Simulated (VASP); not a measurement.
Crystal: HfRu3.

```xyz
4
Lattice="3.9558 0.0000 0.0000 0.0000 3.9558 0.0000 0.0000 0.0000 3.9558" Properties=species:S:1:pos:R:3 pbc="T T T"
Hf    0.0000    0.0000    0.0000
Ru    0.0000    1.9779    1.9779
Ru    1.9779    0.0000    1.9779
Ru    1.9779    1.9779    0.0000
```

- Program: VASP 6.6.1
- Task: relaxation of cell and atoms
- Functional: PBEsol
- Dispersion: D4
- Potentials or basis: VASP PAW PBE potentials, release 64 (Hf_pv, Ru_pv)
- Cutoff: 600 eV
- k mesh: 7 × 7 × 7
- Occupations: fermi-dirac, width 0.05 eV
- Spin: no spin polarisation

At the start: pressure -12.7 GPa; volume 15.48 Å³/atom.

Question: How do energy, volume and symmetry change on relaxing?

Answer: Over 7 steps the energy falls by 34.2 meV/atom and the volume is 14.66 Å³/atom (-5.3 %); space group Pm-3m (No. 221, to 0.1 Å) before and after.

Step by step:
```csv
step,energy change (eV),largest force (eV/Å),pressure (GPa),volume (Å³)
1,0.0000,0.0000,-12.68,61.90
2,0.7630,0.0000,45.73,51.57
3,-0.1364,0.0000,-0.52,58.80
4,-0.1367,0.0000,-0.27,58.70
5,-0.1368,0.0000,0.19,58.60
6,-0.1367,0.0000,-0.33,58.73
7,-0.1368,0.0000,-0.02,58.64
```

Final structure:
```xyz
4
Lattice="3.8850 0.0000 0.0000 0.0000 3.8850 0.0000 0.0000 0.0000 3.8850" Properties=species:S:1:pos:R:3 pbc="T T T"
Hf    0.0000    0.0000    0.0000
Ru    0.0000    1.9425    1.9425
Ru    1.9425    0.0000    1.9425
Ru    1.9425    1.9425    0.0000
```

Caveat: the PAW data sets were made with another functional, which shifts forces and pressure a little.

Time and hardware: the PBEsol+D4 cell relaxation behind this (4 atoms in its input) took 2.8 min of wall time on one MPI rank of Intel Xeon 8481C. The command was `mpirun -np 1 vasp_std > vasp.out`. The host was shared, so the time is rough.
